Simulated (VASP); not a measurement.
# MgS (F-43m) in VASP: relaxation of cell and atoms with PBEsol

Aim: the relaxation of cell and atoms of MgS with PBEsol.

Everything below comes from runs of VASP 6.6.1. Logs are shortened: lines on timing, memory, paths and dates and some standing lists are left out, and cuts for length are marked.

## 1. The cell of the first run

It takes space group F-43m (No. 216, cubic). Conventional cell: a = 5.666 Å, b = 5.666 Å, c = 5.666 Å, α = 90.00°, β = 90.00°, γ = 90.00°. Within 3.2 Å of Mg (site symmetry -43m) lie 4 S at 2.45 Å. S (site symmetry -43m) has 4 Mg at 2.45 Å within 3.2 Å.

## 2. Relaxation of cell and atoms, PBEsol

File INCAR:

```
  PREC = Accurate
  ENCUT = 600
  EDIFF = 1E-7
  ISMEAR = 0
  SIGMA = 0.02
  LREAL = False
  LASPH = True
  NELM = 120
  ALGO = Normal
  ISIF = 3
  LWAVE = False
  LCHARG = False
  GGA = PS
  IBRION = 2
  NSW = 100
  EDIFFG = -0.005
  GGA_COMPAT = False
  NELMIN = 4
```

File KPOINTS:

```
regular mesh
0
Gamma
  8 8 8
```

File POSCAR:

```
MgS
1.0
    0.0000000000      2.8331200468      2.8331200468
    2.8331200468      0.0000000000      2.8331200468
    2.8331200468      2.8331200468      0.0000000000
Mg S
1 1
Direct
    0.0000000000      0.0000000000      0.0000000000
    0.7500000000      0.7500000000      0.7500000000
```

Potentials or basis: VASP PAW PBE potentials, release 64 (Mg, S).

The run is started by

```
$ cat potpaw_PBE.64/Mg/POTCAR potpaw_PBE.64/S/POTCAR > POTCAR
$ mpirun -np 1 vasp_std > vasp.out
```

OUTCAR:

```text
PREC = Accurate
   ENCUT = 600
   EDIFF = 1E-7
   ISMEAR = 0
   LREAL = False
   LASPH = True
   NELM = 120
   ISIF = 3
   GGA = PS
   IBRION = 2
   NSW = 100
   EDIFFG = -0.005
   NELMIN = 4

 ion  position               nearest neighbor table
   1  0.000  0.000  0.000-   2 2.45   2 2.45   2 2.45   2 2.45
   2  0.750  0.750  0.750-   1 2.45   1 2.45   1 2.45   1 2.45

  LATTYP: Found a face centered cubic cell.
 ALAT       =     5.6662400936

  Lattice vectors:

 A1 = (   0.0000000000,   2.8331200468,   2.8331200468)
 A2 = (   2.8331200468,   0.0000000000,   2.8331200468)
 A3 = (   2.8331200468,   2.8331200468,   0.0000000000)

Analysis of symmetry for initial positions (statically):
=====================================================================
 Subroutine PRICEL returns:
 Original cell was already a primitive cell.

 Routine SETGRP: Setting up the symmetry group for a
 face centered cubic supercell.

 Subroutine GETGRP returns: Found 24 space group operations
 (whereof 24 operations were pure point group operations)
 out of a pool of 48 trial point group operations.

The static configuration has the point symmetry T_d .

Analysis of symmetry for dynamics (positions and initial velocities):
=====================================================================
 Subroutine PRICEL returns:
 Original cell was already a primitive cell.

 Routine SETGRP: Setting up the symmetry group for a
 face centered cubic supercell.

 Subroutine GETGRP returns: Found 24 space group operations
 (whereof 24 operations were pure point group operations)
 out of a pool of 48 trial point group operations.

The dynamic configuration has the point symmetry T_d .

 Subroutine INISYM returns: Found 24 space group operations
 (whereof 24 operations are pure point group operations),
 and found     1 'primitive' translations

----------------------------------------------------------------------------------------

                                     Primitive cell

  volume of cell :      45.4805

  direct lattice vectors                    reciprocal lattice vectors
     0.000000000  2.833120047  2.833120047    -0.176483874  0.176483874  0.176483874
     2.833120047  0.000000000  2.833120047     0.176483874 -0.176483874  0.176483874
     2.833120047  2.833120047  0.000000000     0.176483874  0.176483874 -0.176483874

  length of vectors
     4.006636794  4.006636794  4.006636794     0.305679036  0.305679036  0.305679036

[... 95 lines left out ...]
   ISMEAR =     0;   SIGMA  =   0.02  broadening in eV -4-tet -1-fermi 0-gaus
   EFERMI_NEDOS =   21; number of points for ismear=-14 and -15
   IALGO  =     38    algorithm
   IMIX   =      4    mixing-type and parameters
     AMIX     =   0.40;   BMIX     =  1.00
     AMIX_MAG =   1.60;   BMIX_MAG =  1.00
  volume/ion in A,a.u.               =      22.74       153.46
  Fermi-wavevector in a.u.,A,eV,Ry     =   0.917269  1.733386 11.447692  0.841382
  Thomas-Fermi vector in A             =   2.042218
   LORBIT       =      0    0 simple, 1 ext, 2 COOP (PROOUT), +10 PAW based schemes
   GGA     = PS    functional components
   LHFCALC =     F    Hartree Fock is set to
   AEXX    =    0.0000 exact exchange contribution
   IVDW    =     0    specifies the selected vdW correction
   LEPSILON=     F    determine dielectric tensor
   LRPA    =     F    only Hartree local field effects (RPA)
 conjugate gradient relaxation of ions
 non-spin polarized calculation
 Gauss-broadening in eV      SIGMA  =   0.02
  energy-cutoff  :      600.00
  volume of cell :       45.48
 maximum number of plane-waves:      1540
   NGX = 17   NGY = 17   NGZ = 17

--------------------------------------- Ionic step        1  -------------------------------------------

 number of electron       8.0000000 magnetization

 Free energy of the ion-electron system (eV)
  ---------------------------------------------------
  ext. energy  EPLUGINS =         0.00000000
  ---------------------------------------------------
  free energy    TOTEN  =        -8.91745784 eV

  energy without entropy =       -8.91745784  energy(sigma->0) =       -8.91745784

------------------------ aborting loop because EDIFF is reached ----------------------------------------

  FORCE on cell =-STRESS in cart. coord.  units (eV):
  Direction    XX          YY          ZZ          XY          YZ          ZX
  --------------------------------------------------------------------------------------
  -------------------------------------------------------------------------------------
  Total       -0.1430022     -0.1430022     -0.1430022      0.0000000     -0.0000000      0.0000000
  in kB       -5.0376533     -5.0376533     -5.0376533      0.0000000     -0.0000000      0.0000000
  external PRESSURE =      -5.0376533 kB  Pullay stress =       0.0000000 kB
[... 59 lines left out ...]
--------------------------------------- Ionic step        3  -------------------------------------------

 number of electron       8.0000000 magnetization

 Free energy of the ion-electron system (eV)
  ---------------------------------------------------
  ext. energy  EPLUGINS =         0.00000000
  ---------------------------------------------------
  free energy    TOTEN  =        -8.91809443 eV

  energy without entropy =       -8.91809443  energy(sigma->0) =       -8.91809443

 E-fermi :   1.1688     XC(G=0):  -8.6019

 val. band max:        1.0415609181   @ k =   0.0000   0.0000   0.0000
 cond. band min:       4.3694579648   @ k =   0.0000   0.0000   0.0000
 fundamental gap:      3.3278970467
 Fermi energy:         1.1688247832

 k-point     1 :       0.0000    0.0000    0.0000
  band No.  band energies     occupation
      1     -10.2492      2.00000
      2       1.0416      2.00000
      3       1.0416      2.00000
      4       1.0416      2.00000
      5       4.3695      0.00000
      6       8.9309      0.00000
      7       8.9309      0.00000
      8       8.9309      0.00000
[... 243 lines left out ...]
 k-point    24 :      -0.3750    0.2500    0.1250
  band No.  band energies     occupation
      1      -9.4318      2.00000
      2      -1.8015      2.00000
      3      -0.2885      2.00000
      4       0.3782      2.00000
      5       6.9750      0.00000
      6       7.4406      0.00000
      7       9.7276      0.00000
      8       9.8189      0.00000

 [... further k-points ...]

------------------------ aborting loop because EDIFF is reached ----------------------------------------

  FORCE on cell =-STRESS in cart. coord.  units (eV):
  Direction    XX          YY          ZZ          XY          YZ          ZX
  --------------------------------------------------------------------------------------
  -------------------------------------------------------------------------------------
  Total        0.0002289      0.0002289      0.0002289      0.0000000      0.0000000     -0.0000000
  in kB        0.0081361      0.0081361      0.0081361      0.0000000      0.0000000     -0.0000000
  external PRESSURE =       0.0081361 kB  Pullay stress =       0.0000000 kB
[... 17 lines left out ...]
  FREE ENERGIE OF THE ION-ELECTRON SYSTEM (eV)
  ---------------------------------------------------
  free  energy   TOTEN  =        -8.9180944307 eV

  energy  without entropy=       -8.9180944307  energy(sigma->0) =       -8.91809443

 reached required accuracy - stopping structural energy minimisation
```

OSZICAR:

```text
N       E                     dE             d eps       ncg     rms          rms(c)
DAV:   1     0.288249343617E+02    0.28825E+02   -0.38625E+03   472   0.902E+02
DAV:   2    -0.768782695670E+01   -0.36513E+02   -0.35924E+02   608   0.109E+02
DAV:   3    -0.939244150937E+01   -0.17046E+01   -0.17046E+01   584   0.327E+01
[... 22 lines left out ...]
DAV:   2    -0.891810231899E+01    0.67159E-04   -0.21805E-04   472   0.753E-02    0.195E-02
DAV:   3    -0.891809581101E+01    0.65080E-05   -0.35344E-05   528   0.325E-02    0.136E-02
DAV:   4    -0.891809544060E+01    0.37041E-06   -0.26508E-07   608   0.456E-03    0.117E-02
DAV:   5    -0.891809436739E+01    0.10732E-05   -0.24562E-07   480   0.366E-03    0.127E-03
DAV:   6    -0.891809443072E+01   -0.63330E-07   -0.46026E-09   232   0.662E-04
   3 F= -.89180944E+01 E0= -.89180944E+01  d E =-.636593E-03
```

CONTCAR:

```text
MgS
   1.00000000000000
     0.0000000000000000    2.8248043966239123    2.8248043966239123
     2.8248043966239123   -0.0000000000000000    2.8248043966239123
     2.8248043966239123    2.8248043966239123    0.0000000000000000
  Mg              S
     1     1
Direct
     0.0000000000000000    0.0000000000000000    0.0000000000000000
     0.7500000000000000    0.7500000000000000    0.7500000000000000

  0.00000000E+00  0.00000000E+00  0.00000000E+00
  0.00000000E+00  0.00000000E+00  0.00000000E+00
```

Wall time 19 s (1 thread of Intel Xeon (Emerald Rapids), shared host); peak memory 0.19 GiB.

Results:

* Free energy: -8.9181 eV
* Relaxed volume: 22.54 Å³/atom
* Relaxed cell: a = 3.995 Å, b = 3.995 Å, c = 3.995 Å, α = 60.00°, β = 60.00°, γ = 60.00°
* Space group after relaxing (to 0.1 Å): F-43m (No. 216)
* Energy gained by relaxing: 0.3 meV/atom
* Ionic steps: 3
* Pressure after relaxing: 0.0 GPa
* Band gap on the k mesh: 3.33 eV

Step by step:
| step | energy change (eV) | largest force (eV/Å) | pressure (GPa) | volume (Å³) |
| --- | --- | --- | --- | --- |
| 1 | 0.0000 | 0.0000 | -0.50 | 45.48 |
| 2 | -0.0006 | 0.0000 | 0.09 | 45.01 |
| 3 | -0.0006 | 0.0000 | 0.00 | 45.08 |

Final structure:
```cif
data_structure
_symmetry_space_group_name_H-M 'P 1'
_symmetry_Int_Tables_number 1
_cell_length_a 3.9949
_cell_length_b 3.9949
_cell_length_c 3.9949
_cell_angle_alpha 60.000
_cell_angle_beta 60.000
_cell_angle_gamma 60.000
_cell_volume 45.08
loop_
_atom_site_label
_atom_site_type_symbol
_atom_site_fract_x
_atom_site_fract_y
_atom_site_fract_z
_atom_site_occupancy
Mg1 Mg 0.00000 0.00000 0.00000 1
S1 S 0.75000 0.75000 0.75000 1
```

Caveat: the PAW data sets were made with another functional, which shifts forces and pressure a little. A k mesh can miss the band edges.
